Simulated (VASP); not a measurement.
Input of a VASP 6.6.1 run:

INCAR

```
  PREC = Accurate
  ENCUT = 520
  EDIFF = 1E-6
  ISMEAR = -1
  SIGMA = 0.05
  LREAL = False
  LASPH = True
  NELM = 120
  ALGO = Normal
  ISIF = 2
  LWAVE = False
  LCHARG = False
  GGA = PS
  IVDW = 12
  NBANDS = 26
  GGA_COMPAT = False
```

The input KPOINTS:

```
Automatic mesh
0
Gamma
  3 4 2
```

POSCAR

```
AlSiCN
1.0
    0.0000000000      0.0000000000      5.1095960000
    3.1138160000      0.0000000000      0.0000000000
    0.0000000000      5.3360020000      0.0000000000
Si Al C N
2 2 2 2
Direct
    0.9992810000      0.0128820000      0.3250600000
    0.5004420000      0.4998680000      0.1602380000
    0.9983660000      0.4902060000      0.8287110000
    0.5019800000      0.9998100000      0.6610330000
    0.3756280000      0.0057370000      0.3331800000
    0.8661350000      0.5023860000      0.1655890000
    0.3731050000      0.4978810000      0.8314050000
    0.8703910000      0.9919100000      0.6589560000
```

Potentials or basis: VASP PAW PBE potentials, release 64 (Si, Al, C, N).

Run with:

```sh
$ cat potpaw_PBE.64/Si/POTCAR potpaw_PBE.64/Al/POTCAR potpaw_PBE.64/C/POTCAR potpaw_PBE.64/N/POTCAR > POTCAR
$ mpirun -np 1 vasp_std > vasp.out
```

Q: Predict the band gap on the k mesh.

A: 2.74 eV (least direct gap 3.43 eV).

Q: Estimate the pressure.

A: -6.7 GPa.

Q: Predict the dispersion energy per atom.

A: -0.229 eV.

Forces in eV/Å, atoms in the order of the input:
```
Si  -0.716  0.575 -0.388
Si   0.218  0.284 -0.966
Al   0.174 -0.705  0.142
Al  -0.104  1.256  0.010
C   -0.159 -2.712 -1.144
C    0.382  1.169  0.227
N    0.050  1.122  0.825
N    0.154 -0.989  1.294
```

Caveat: the k points lie up to 0.59 Å⁻¹ apart; the PAW data sets were made with another functional, which shifts forces and pressure a little. A k mesh can miss the band edges.

Time and hardware: the PBEsol+D3(BJ) single point behind this (8 atoms in its input) took 33 s of wall time on one MPI rank of Intel Xeon (Emerald Rapids). The host was shared, so the time is rough.
